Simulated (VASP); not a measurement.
**CaO (rocksalt type): electric field gradients with PBE**

The system is CaO (rocksalt type).

```xyz
2
Lattice="0.0000 2.3991 2.3991 2.3991 0.0000 2.3991 2.3991 2.3991 0.0000" Properties=species:S:1:pos:R:3 pbc="T T T"
Ca    0.0000    0.0000    0.0000
O     2.3991    2.3991    2.3991
```

```
Program                : VASP 6.6.1
Task                   : electric field gradients
Functional             : PBE
Potentials or basis    : VASP PAW PBE potentials, release 64 (Ca_sv, O)
Cutoff                 : 520 eV
k mesh                 : 12 × 12 × 12
Occupations            : fermi-dirac, width 0.05 eV
Spin                   : no spin polarisation
Dipole correction      : no
Further INCAR settings : ALGO = Normal; EDIFF = 1e-08; NBANDS = 15
```

The pressure is 2.9 GPa and the band gap on the k mesh is 3.63 eV (least direct gap 4.01 eV). The largest electric field gradient by atom is under 0.05 V/Å² on every atom.

Levels at points of the mesh, in eV from the valence-band top:
| k point | band 5 | band 6 | band 7 | band 8 | band 9 | band 10 | band 11 | band 12 |
| --- | --- | --- | --- | --- | --- | --- | --- | --- |
| (0.00, 0.00, 0.00) | -15.54 | 0.00 | 0.00 | 0.00 | 4.76 | 6.24 | 6.24 | 6.24 |
| (0.50, 0.00, 0.00) | -14.32 | -2.65 | -1.21 | -1.21 | 7.07 | 8.38 | 8.38 | 8.54 |
| (0.50, 0.50, 0.00) | -15.30 | -1.30 | -0.37 | -0.37 | 3.63 | 8.08 | 8.92 | 9.57 |

Wall time 76 s on 1 thread of Intel Xeon 8259CL (shared host), peak memory 0.18 GiB.

A k mesh can miss the band edges.
